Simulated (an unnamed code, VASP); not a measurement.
# One calculation of As, two programs

Contents of INCAR:

```
SYSTEM = As
PREC = Accurate
ENCUT = 520
EDIFF = 1E-7
ISMEAR = -1
SIGMA = 0.1
LREAL = .False.
LASPH = .True.
NELM = 100
ALGO = Normal
ISIF = 2
LWAVE = .False.
LCHARG = .False.
GGA = PE
NBANDS = 14
```

File KPOINTS:

```
regular mesh
0
Gamma
  10 10 15
  0 0 0
```

File POSCAR:

```
As
1.0
    5.0378003210      0.0000000000      0.0000000000
   -2.5189001605      4.3628630572      0.0000000000
    0.0000000000      0.0000000000      2.9365944252
As
3
Direct
    1.0000000000      1.0000000000      0.0000000000
    0.3333333333      0.6666666667      0.5000000000
    0.6666666667      0.3333333333      0.5000000000
```

Input for the unnamed code:

```yaml
crystal:
  lattice:
    - [5.037800321, 0.0, 0.0]
    - [-2.5189001605, 4.3628630572, 0.0]
    - [0.0, 0.0, 2.9365944252]
  atoms:
    - { symbol: As, position: [1.0, 1.0, 0.0] }
    - { symbol: As, position: [0.3333333333, 0.6666666667, 0.5] }
    - { symbol: As, position: [0.6666666667, 0.3333333333, 0.5] }
hamiltonian:
  xc: pbe
  pseudopotentials:
    kind: paw
    paw:
      As: "pseudopotentials/As.paw"
basis:
  ecutwfc: 420
  fft_grid_basis: typed
kpoints:
  mp_grid: { grid: [10, 10, 15], shift: [0, 0, 0] }
magnetization:
  spin_polarized: false
scf:
  occupations: { method: fermi_dirac, width: 0.1 }
output:
  stress: true
```

Alike in both runs: task single point; functional PBE; k mesh 10 × 10 × 15; occupations fermi-dirac, width 0.1 eV; no spin polarisation.

|  | VASP | unnamed code |
| --- | --- | --- |
| version | VASP 6.6.1 | unnamed code |
| potentials or method | VASP PAW PBE potentials, release 64 (As) | plane waves (420 eV) with PAW, scalar-relativistic |
| plane-wave cutoff (eV) | 520 | 420 |
| valence electrons in the cell | 15 | 45 |

|  | VASP | unnamed code | unnamed code less VASP |
| --- | --- | --- | --- |
| pressure (GPa) | -7.0 | -7.0 | -0.01 |
| traceless stress, the component that is largest in VASP (GPa) | -0.39 | -0.39 | -0.005 |

VASP's potentials hold 15 valence electrons a cell and the unnamed code's 45, so a difference there can come from the potentials and not from the codes.
